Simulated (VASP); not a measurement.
Runs of VASP 6.6.1 on LuScN2. The structure is that of space group P4/mmm (No. 123), or close to it. The cells are those of the table. 

```tsv
task	spin	cell	k mesh	gap on the mesh (eV)	pressure (GPa)
single point	collinear, ferromagnetic start	a = 4.047, b = 4.047, c = 2.869 Å, 4 atoms	4 × 4 × 6	none	0.7
single point	off	a = 4.050, b = 4.050, c = 2.867 Å, 4 atoms	12 × 12 × 16	none	0.9
single point	off	a = 4.047, b = 4.047, c = 2.869 Å, 4 atoms	4 × 4 × 6	none	0.7
relaxation of cell and atoms	off	relaxed from a = 3.890, b = 3.890, c = 3.630 Å, 4 atoms	4 × 4 × 6	none	-0.1
single point	off	a = 3.890, b = 3.890, c = 3.630 Å, 4 atoms	4 × 4 × 6	none	(a)
```

Alike in all rows: level PBE; potentials or basis VASP PAW PBE potentials, release 64 (Lu, Sc_sv, N); cutoff (eV) 600; smearing gaussian 0.1 eV.

**Question.** Fill in the values left out.

**Answer.** (a) -13.7.

Caveats: some runs use coarse meshes; spin-orbit coupling is left out, which moves the levels of the heavy elements.

A k mesh can miss the band edges, and the runs leave out spin-orbit coupling on Lu.

A gap of «none» marks levels without a gap at the run's occupations.

Wall times with 4 atoms in the input: PBE single point (4 runs), 43 s to 5.5 min each; PBE cell relaxation, 4.4 min. They ran on one MPI rank of Intel Xeon 6975P-C. Launch command: `mpirun -np 1 vasp_std > vasp.out`. The times give a sense of scale, and aren't a controlled comparison. The hosts were shared, so the times are rough.
